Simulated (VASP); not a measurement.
Input of a VASP 6.6.1 run:

File INCAR:

```
SYSTEM = P3C
PREC = Accurate ; ENCUT = 600
EDIFF = 1E-6 ; ISMEAR = 0
SIGMA = 0.1 ; LREAL = .FALSE.
LASPH = .TRUE. ; NELM = 200
ALGO = Normal ; ISIF = 2
LWAVE = .FALSE. ; LCHARG = .TRUE.
ISPIN = 2 ; MAGMOM = 0 0 0 1
LORBIT = 11 ; GGA = PE
LELF = .TRUE. ; LVHAR = .TRUE.
NBANDS = 22 ; GGA_COMPAT = .FALSE.
```

File KPOINTS:

```
regular mesh
0
G
  6 6 6
  0 0 0
```

File POSCAR:

```
P3C
1.0
   -2.2881261179      2.2881261179      2.2881261179
    2.2881261179     -2.2881261179      2.2881261179
    2.2881261179      2.2881261179     -2.2881261179
P C
3 1
Direct
    0.0000000000      0.5000000000      0.5000000000
    0.5000000000      0.0000000000      0.5000000000
    0.5000000000      0.5000000000      0.0000000000
    0.0000000000      0.0000000000      0.0000000000
```

Potentials or basis: VASP PAW PBE potentials, release 64 (P, C).

Run with:

```bash
$ cat potpaw_PBE.64/P/POTCAR potpaw_PBE.64/C/POTCAR > POTCAR
$ mpirun -np 1 vasp_std > vasp.out
```

Problem. Predict the pressure.

Solution. -0.5 GPa.

Problem. Estimate the net moment.

Solution. 0.00 μB per cell.

Run time: the PBE single point behind this (4 atoms in its input) took 28 s on one MPI rank of Intel Xeon 8481C. The host was shared, so the time is rough.
